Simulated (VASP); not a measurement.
# CdInS2 (P-3m1) in VASP: further runs

Runs on CdInS2. Level: PBE. Tasks: relaxation of cell and atoms.

Everything below comes from runs of VASP 6.6.1. Logs are shortened: lines on timing, memory, paths and dates and some standing lists are left out, and cuts for length are marked.

**1. The cell of the first run**

The structure is trigonal, space group P-3m1 (No. 164). Conventional cell: a = 3.869 Å, b = 3.869 Å, c = 6.811 Å, α = 90.00°, β = 90.00°, γ = 120.00°. Cd (site symmetry -3m) has 6 S at 2.79 Å and 2 In at 3.41 Å within 3.7 Å. Within 3.7 Å of In (site symmetry -3m) lie 6 S at 2.83 Å and 2 Cd at 3.41 Å. Within 3.7 Å of S (site symmetry 3m) lie 3 Cd at 2.79 Å and 3 In at 2.83 Å.

**2. Relaxation of cell and atoms, PBE, target pressure 5 GPa, at which the enthalpy is minimised**

INCAR

```
PREC = Accurate
ENCUT = 600
EDIFF = 1E-6
ISMEAR = -1
SIGMA = 0.15
LREAL = F
LASPH = T
NELM = 60
ALGO = Normal
ISIF = 3
LWAVE = F
LCHARG = F
GGA = PE
IBRION = 2
NSW = 80
EDIFFG = -0.01
PSTRESS = 50.0
```

KPOINTS

```
regular mesh
0
Gamma
  6 6 3
```

POSCAR

```
CdInS2
1.0
    3.8694960000      0.0000000000      0.0000000000
   -1.9347480000      3.3510820000      0.0000000000
    0.0000000000      0.0000000000      6.8105290000
Cd In S
1 1 2
Direct
    0.0000000000      0.0000000000      0.0000000000
    0.0000000000      0.0000000000      0.5000000000
    0.6666666667      0.3333333333      0.7550490000
    0.3333333333      0.6666666667      0.2449510000
```

Potentials or basis: VASP PAW PBE potentials, release 64 (Cd, In_d, S).

Started as:

```
> cat potpaw_PBE.64/Cd/POTCAR potpaw_PBE.64/In_d/POTCAR potpaw_PBE.64/S/POTCAR > POTCAR
> mpirun -np 1 vasp_std > vasp.out
```

OUTCAR:

```text
PREC = Accurate
   ENCUT = 600
   EDIFF = 1E-6
   ISMEAR = -1
   LREAL = F
   LASPH = T
   NELM = 60
   ISIF = 3
   GGA = PE
   IBRION = 2
   NSW = 80
   EDIFFG = -0.01
   PSTRESS = 50.0

 ion  position               nearest neighbor table
   1  0.000  0.000  0.000-   3 2.79   4 2.79   3 2.79   4 2.79   3 2.79   4 2.79   2 3.41   2 3.41

   2  0.000  0.000  0.500-   3 2.83   4 2.83   3 2.83   4 2.83   3 2.83   4 2.83   1 3.41   1 3.41

   3  0.667  0.333  0.755-   1 2.79   1 2.79   1 2.79   2 2.83   2 2.83   2 2.83
   4  0.333  0.667  0.245-   1 2.79   1 2.79   1 2.79   2 2.83   2 2.83   2 2.83

  LATTYP: Found a hexagonal cell.
 ALAT       =     3.8694960000
 C/A-ratio  =     1.7600558316

  Lattice vectors:

 A1 = (   3.8694960000,   0.0000000000,   0.0000000000)
 A2 = (  -1.9347480000,   3.3510820000,   0.0000000000)
 A3 = (   0.0000000000,   0.0000000000,   6.8105290000)

Analysis of symmetry for initial positions (statically):
=====================================================================
 Subroutine PRICEL returns:
 Original cell was already a primitive cell.

 Routine SETGRP: Setting up the symmetry group for a
 hexagonal supercell.

 Subroutine GETGRP returns: Found 12 space group operations
 (whereof 12 operations were pure point group operations)
 out of a pool of 24 trial point group operations.

The static configuration has the point symmetry D_3d.

Analysis of symmetry for dynamics (positions and initial velocities):
=====================================================================
 Subroutine PRICEL returns:
 Original cell was already a primitive cell.

 Routine SETGRP: Setting up the symmetry group for a
 hexagonal supercell.

 Subroutine GETGRP returns: Found 12 space group operations
 (whereof 12 operations were pure point group operations)
 out of a pool of 24 trial point group operations.

The dynamic configuration has the point symmetry D_3d.

 Subroutine INISYM returns: Found 12 space group operations
 (whereof 12 operations are pure point group operations),
 and found     1 'primitive' translations

----------------------------------------------------------------------------------------

                                     Primitive cell

  volume of cell :      88.3121

  direct lattice vectors                    reciprocal lattice vectors
     3.869496000  0.000000000  0.000000000     0.258431589  0.149205540  0.000000000
    -1.934748000  3.351082000  0.000000000     0.000000000  0.298411080  0.000000000
     0.000000000  0.000000000  6.810529000     0.000000000  0.000000000  0.146831472

  length of vectors
     3.869496000  3.869496142  6.810529000     0.298411091  0.298411080  0.146831472

  position of ions in fractional coordinates (direct lattice)
     0.000000000  0.000000000  0.000000000
     0.000000000  0.000000000  0.500000000
     0.666666667  0.333333333  0.755049000
     0.333333333  0.666666667  0.244951000

  ion indices of the primitive-cell ions
   primitive index   ion index
                 1           1
                 2           2
                 3           3
                 4           4

----------------------------------------------------------------------------------------

 KPOINTS: regular mesh

Automatic generation of k-mesh.
 Grid dimensions read from file:
 generate k-points for:    6    6    3

 Generating k-lattice:

  Cartesian coordinates                     Fractional coordinates (reciprocal lattice)
     0.043071932  0.024867590  0.000000000     0.166666667  0.000000000  0.000000000
     0.000000000  0.049735180  0.000000000     0.000000000  0.166666667  0.000000000
     0.000000000  0.000000000  0.048943824     0.000000000  0.000000000  0.333333333

  Length of vectors
     0.049735182  0.049735180  0.048943824

  Shift w.r.t. Gamma in fractional coordinates (k-lattice)
     0.000000000  0.000000000  0.000000000

 Subroutine IBZKPT returns following result:
 ===========================================

 Found     17 irreducible k-points:

 Following reciprocal coordinates:
            Coordinates               Weight
  0.000000  0.000000  0.000000      1.000000
  0.166667  0.000000  0.000000      6.000000
  0.333333  0.000000  0.000000      6.000000
  0.500000  0.000000  0.000000      3.000000
  0.166667  0.166667  0.000000      6.000000
  0.333333  0.166667  0.000000     12.000000
[... 9 lines left out ...]
 -0.166667  0.500000  0.333333     12.000000
  0.333333  0.333333  0.333333      4.000000
   k-points           NKPTS =     17   k-points in BZ     NKDIM =     17   number of bands    NBANDS=     22
   number of dos      NEDOS =    301   number of ions     NIONS =      4
   total plane-waves  NPLWV =  55296
   dimension x,y,z NGX =    32 NGY =   32 NGZ =   54
   dimension x,y,z NGXF=    64 NGYF=   64 NGZF=  108
   ions per type =               1   1   2
   NGX,Y,Z   is equivalent  to a cutoff of  13.75, 13.75, 13.18 a.u.
   NGXF,Y,Z  is equivalent  to a cutoff of  27.50, 27.50, 26.36 a.u.
 SYSTEM =  unknown system
   PREC   = accura    normal or accurate (medium, high low for compatibility)
   ISTART =      0    job   : 0-new  1-cont  2-samecut
   ICHARG =      2    charge: 1-file 2-atom 10-const
   ISPIN  =      1    spin polarized calculation?
   LNONCOLLINEAR =      F non collinear calculations
   LSORBIT =      F    spin-orbit coupling
   LASPH  =      T    aspherical Exc in radial PAW
   ENCUT  =  600.0 eV  44.10 Ry    6.64 a.u.   7.73  7.73 13.60*2*pi/ulx,y,z
   NELM   =     60;   NELMIN=  2; NELMDL= -5     # of ELM steps
   EDIFF  = 0.1E-05   stopping-criterion for ELM
   LREAL  =      F    real-space projection
   EDIFFG = -.1E-01   stopping-criterion for IOM
   NSW    =     80    number of steps for IOM
   IBRION =      2    ionic relax: 0-MD 1-quasi-New 2-CG
   NFREE  =      1    steps in history (QN), initial steepest desc. (CG)
   ISIF   =      3    stress and relaxation
   ISYM   =      2    0-nonsym 1-usesym 2-fastsym
   POTIM  = 0.5000    time-step for ionic-motion
   TEBEG  =    0.0;   TEEND  =   0.0 temperature during run
   PSTRESS=   50.0 pullay stress
   NELECT =      37.0000    total number of electrons
   NUPDOWN=      -1.0000    fix difference up-down
   EMIN   =  10.00;   EMAX   =-10.00  energy-range for DOS
   EFERMI =   0.00;   METHOD = LEGACY
   ISMEAR =    -1;   SIGMA  =   0.15  broadening in eV -4-tet -1-fermi 0-gaus
   EFERMI_NEDOS =   21; number of points for ismear=-14 and -15
   IALGO  =     38    algorithm
   IMIX   =      4    mixing-type and parameters
     AMIX     =   0.40;   BMIX     =  1.00
     AMIX_MAG =   1.60;   BMIX_MAG =  1.00
  volume/ion in A,a.u.               =      22.08       148.99
  Fermi-wavevector in a.u.,A,eV,Ry     =   1.224998  2.314910 20.417169  1.500620
  Thomas-Fermi vector in A             =   2.360052
   LORBIT       =      0    0 simple, 1 ext, 2 COOP (PROOUT), +10 PAW based schemes
   GGA     = PE    functional components
   LHFCALC =     F    Hartree Fock is set to
   AEXX    =    0.0000 exact exchange contribution
   IVDW    =     0    specifies the selected vdW correction
   LEPSILON=     F    determine dielectric tensor
   LRPA    =     F    only Hartree local field effects (RPA)
 conjugate gradient relaxation of ions
 non-spin polarized calculation
  energy-cutoff  :      600.00
  volume of cell :       88.31
 maximum number of plane-waves:      2965
 NGX is ok and might be reduce to    32

--------------------------------------- Ionic step        1  -------------------------------------------

 number of electron      36.9999999 magnetization

 Free energy of the ion-electron system (eV)
  ---------------------------------------------------
  ext. energy  EPLUGINS =         0.00000000
  ---------------------------------------------------
  free energy    TOTEN  =       -13.13216861 eV

  energy without entropy =      -13.04260438  energy(sigma->0) =      -13.08738650

------------------------ aborting loop because EDIFF is reached ----------------------------------------

  FORCE on cell =-STRESS in cart. coord.  units (eV):
  Direction    XX          YY          ZZ          XY          YZ          ZX
  --------------------------------------------------------------------------------------
  -------------------------------------------------------------------------------------
  Total        0.1233303      0.1233303      0.1348326      0.0000000     -0.0000000      0.0000000
  in kB        2.2374853      2.2374855      2.4461620      0.0000000     -0.0000000      0.0000000
  external PRESSURE =     -47.6929557 kB  Pullay stress =      50.0000000 kB

 VOLUME and BASIS-vectors are now :
 -----------------------------------------------------------------------------
  energy-cutoff  :      600.00
  volume of cell :       88.31
      direct lattice vectors                 reciprocal lattice vectors
     3.869496000  0.000000000  0.000000000     0.258431589  0.149205540  0.000000000
    -1.934748000  3.351082000  0.000000000     0.000000000  0.298411080  0.000000000
     0.000000000  0.000000000  6.810529000     0.000000000  0.000000000  0.146831472
[... 130 lines left out ...]
  FREE ENERGIE OF THE ION-ELECTRON SYSTEM (eV)
  ---------------------------------------------------
  free  energy   TOTEN  =       -13.0450043666 eV

  energy  without entropy=      -12.9626162882  energy(sigma->0) =      -13.00381033

  enthalpy is  TOTEN    =       -10.4676018923 eV   P V=        2.5774024744

--------------------------------------- Ionic step        5  -------------------------------------------

 number of electron      37.0000013 magnetization

 Free energy of the ion-electron system (eV)
  ---------------------------------------------------
  ext. energy  EPLUGINS =         0.00000000
  ---------------------------------------------------
  free energy    TOTEN  =       -13.04327985 eV

  energy without entropy =      -12.96178033  energy(sigma->0) =      -13.00253009

 E-fermi :   6.0730     XC(G=0): -10.4021

 val. band max:        6.0652870722   @ k =   0.5000   0.0000   0.0000
 cond. band min:       6.1110735836   @ k =   0.1667   0.0000   0.0000
 fundamental gap:      0.0457865114
 Fermi energy:         6.0730415840

 k-point     1 :       0.0000    0.0000    0.0000
  band No.  band energies     occupation
      1      -8.7899      2.00000
      2      -8.7733      2.00000
      3      -8.7733      2.00000
      4      -8.6861      2.00000
      5      -8.6861      2.00000
      6      -8.3906      2.00000
[... 14 lines left out ...]
     21      10.9295      0.00000
     22      10.9951      0.00000
[... 420 lines left out ...]
 POSITION                                       TOTAL-FORCE (eV/Angst)
 -----------------------------------------------------------------------------------
      3.76701     -0.00000     -0.00000         0.000000     -0.000000      0.000000
      3.76701     -0.00000      3.35737         0.000000      0.000000      0.000000
      1.88351      1.08744      5.07566        -0.000000      0.000000     -0.000816
     -0.00000      2.17489      1.63908         0.000000     -0.000000      0.000816
 -----------------------------------------------------------------------------------
    total drift:                                0.000000     -0.000000     -0.000000

  FREE ENERGIE OF THE ION-ELECTRON SYSTEM (eV)
  ---------------------------------------------------
  free  energy   TOTEN  =       -13.0432798475 eV

  energy  without entropy=      -12.9617803330  energy(sigma->0) =      -13.00253009

  enthalpy is  TOTEN    =       -10.4680666933 eV   P V=        2.5752131542

 reached required accuracy - stopping structural energy minimisation
```

It took 79 s on 1 thread of AMD EPYC 9R45 (Zen 5), shared host; peak memory 0.23 GiB.

Results:

| Property | Result |
| --- | --- |
| Free energy | -13.0433 eV |
| Relaxed volume | 20.63 Å³/atom |
| Relaxed cell | a = 3.767 Å, b = 3.767 Å, c = 6.715 Å, α = 90.00°, β = 90.00°, γ = 120.00° |
| Space group after relaxing (to 0.1 Å) | P-3m1 (No. 164) |
| Energy change on relaxing (the run minimises the enthalpy) | +22.2 meV/atom |
| Ionic steps | 5 |
| Pressure after relaxing | 5.0 GPa |
| Band gap on the k mesh | zero (an odd number of electrons rules out a gap without spin polarisation) |

The path:
```csv
step,energy change (eV),largest force (eV/Å),pressure (GPa),volume (Å³)
1,0.0000,0.0879,0.23,88.31
2,0.1852,0.0019,7.74,80.18
3,0.0867,0.0329,5.00,82.67
4,0.0872,0.0148,5.00,82.59
5,0.0889,0.0008,5.01,82.52
```

Final structure:
```yaml
crystal:
  lattice:
    - [3.76701, 0.00000, 0.00000]
    - [-1.88351, 3.26233, 0.00000]
    - [0.00000, 0.00000, 6.71474]
  atoms:
    - { symbol: Cd, position: [0.00000, 0.00000, 0.00000] }
    - { symbol: In, position: [0.00000, 0.00000, 0.50000] }
    - { symbol: S, position: [0.66667, 0.33333, 0.75590] }
    - { symbol: S, position: [0.33333, 0.66667, 0.24410] }
```

Caveat: the cell is relaxed towards a set pressure, so the run minimises the enthalpy, not the energy; spin-orbit coupling is left out, which moves the levels of the heavy elements; an odd number of electrons without spin polarisation forces a metal; a magnetic or distorted state may lie lower.

[end of part 1 of 2]

The gap in the log of VASP goes by the Fermi energy; the results here count the filled bands.